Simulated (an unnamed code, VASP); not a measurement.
# BiAs in VASP and in the unnamed code

```xyz
8
Lattice="3.5870 -2.0859 0.0227 3.5870 2.0859 0.0227 -2.4455 0.0000 14.7797" Properties=species:S:1:pos:R:3 pbc="T T T"
Bi    3.5523    0.0000    8.7301
Bi    1.1900    0.0000    1.3206
Bi    1.1763    0.0000    6.0950
Bi    3.5386    0.0000   13.5046
As   -1.2329    0.0000   10.1539
As    3.5791    0.0000    2.7900
As    5.9615    0.0000    4.6712
As    1.1495    0.0000   12.0351
```

Change from the starting cell: the structure that the rattled cell fell into.

Alike in both runs: functional PBE; dispersion D3(BJ); k mesh 6 × 6 × 2; occupations gaussian, width 0.1 eV; no spin polarisation.

The unnamed code relaxed the structure, and its values are those at the end. VASP's run is a single point on that final structure, the one shown.

```csv
,VASP,unnamed code
version,VASP 6.6.1,unnamed code
potentials or method,"VASP PAW PBE potentials, release 64 (Bi_d, As)","scalar-relativistic, plane waves, PAW"
plane-wave cutoff (eV),520,420
valence electrons in the cell,80,120
```

VASP gave:

| Property | Result |
| --- | --- |
| gap on the k mesh at the Fermi level (eV) | none |
| pressure (GPa) | 0.0 |
| rms of the force components (eV/Å) | 0.011 |

Question: Estimate the unnamed code's values.

Answer: gap on the k mesh at the Fermi level (eV): none; pressure (GPa): 0.0; rms of the force components (eV/Å): 0.006.

A gap of «none» marks a metal or a gap that the smearing closes. VASP's potentials hold 80 valence electrons a cell and the unnamed code's 120, so a difference there can come from the potentials and not from the codes.

Spin-orbit coupling is off throughout.

Cost of the runs:

|  | VASP | unnamed code |
| --- | --- | --- |
| wall time | not given | 125 s |
| run on | 1 core | 1 thread |
| processor | Intel Xeon 6975P-C (Granite Rapids) | Intel Xeon at 2.7 GHz |
| launch command | `mpirun -np 1 vasp_std > vasp.out` | `dft run input.yaml --threads 1 --pin off --max-ram 2560MiB --backend cpu --events-out ev --progress --plain --runs-dir out` |

Each time is that of a single run on a host shared with other jobs, which can slow it. The unnamed code's time covers its whole relaxation, of 6 steps. The unnamed code was a development build.
